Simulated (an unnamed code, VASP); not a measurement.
# Ge in VASP and in the unnamed code

INCAR

```
ALGO = Normal ; EDIFF = 1E-7
ENCUT = 520 ; GGA = PS
ISIF = 2 ; ISMEAR = 0
LASPH = True ; LCHARG = False
LREAL = False ; LWAVE = False
NBANDS = 21 ; NELM = 100
PREC = Accurate ; SIGMA = 0.15
```

KPOINTS

```
k-points
0
Gamma
  14 14 14
```

File POSCAR:

```
Ge
1.0
    0.0000000000      2.8994892500      2.6873315000
    2.8994892500      0.0000000000      2.6873315000
    2.8994892500      2.8994892500      0.0000000000
Ge
2
Direct
    0.5000000000      0.5000000000      0.5000000000
    0.7500000000      0.7500000000      0.7500000000
```

Input for the unnamed code:

```yaml
crystal:
  lattice:
    - [0.0, 2.89948925, 2.6873315]
    - [2.89948925, 0.0, 2.6873315]
    - [2.89948925, 2.89948925, 0.0]
  atoms:
    - { symbol: Ge, position: [0.5, 0.5, 0.5] }
    - { symbol: Ge, position: [0.75, 0.75, 0.75] }
basis:
  ecutwfc: 420
kpoints:
  mp_grid: { grid: [14, 14, 14] }
hamiltonian:
  xc: pbesol
scf:
  occupations: { method: gaussian, width: 0.15 }
output:
  forces: true
  stress: true
  eigenvalues: true
```

Change from the starting cell: strain +0.025 along x and y, -0.050 along z, atoms carried along.

Alike in both runs: task single point; functional PBEsol; k mesh 14 × 14 × 14; occupations gaussian, width 0.15 eV; no spin polarisation.

```csv
,VASP,unnamed code
version,VASP 6.6.1,unnamed code
potentials or method,"VASP PAW PBE potentials, release 64 (Ge_d)","scalar-relativistic, plane waves, PAW"
plane-wave cutoff (eV),520,420
valence electrons in the cell,28,28
```

The unnamed code gave:

```
gap on the k mesh at the Fermi level (eV)                     : none
pressure (GPa)                                                : 0.8
traceless stress, the component that is largest in VASP (GPa) : 3.02
```

Problem. What did VASP give for the same quantities?

Solution. gap on the k mesh at the Fermi level (eV): none; pressure (GPa): 0.7; traceless stress, the component that is largest in VASP (GPa): 3.03.

VASP's potentials were made for PBE, not for PBEsol. A gap of «none» marks a metal or a gap that the smearing closes.

Time and hardware:

|  | VASP | unnamed code |
| --- | --- | --- |
| wall time | not given | 18 s |
| run on | 1 core | 1 thread |
| processor | Intel Xeon 6975P-C (Granite Rapids) | Intel Xeon at 2.7 GHz |
| launch command | `mpirun -np 1 vasp_std > vasp.out` | `dft run input.yaml --threads 1 --pin off --max-ram 2560MiB --backend cpu --events-out ev --progress --plain --runs-dir out` |

Each time is that of a single run on a shared host, so it is rough. A run may also have computed things that aren't shown. The unnamed code was a development build. These times show the scale of the cost.
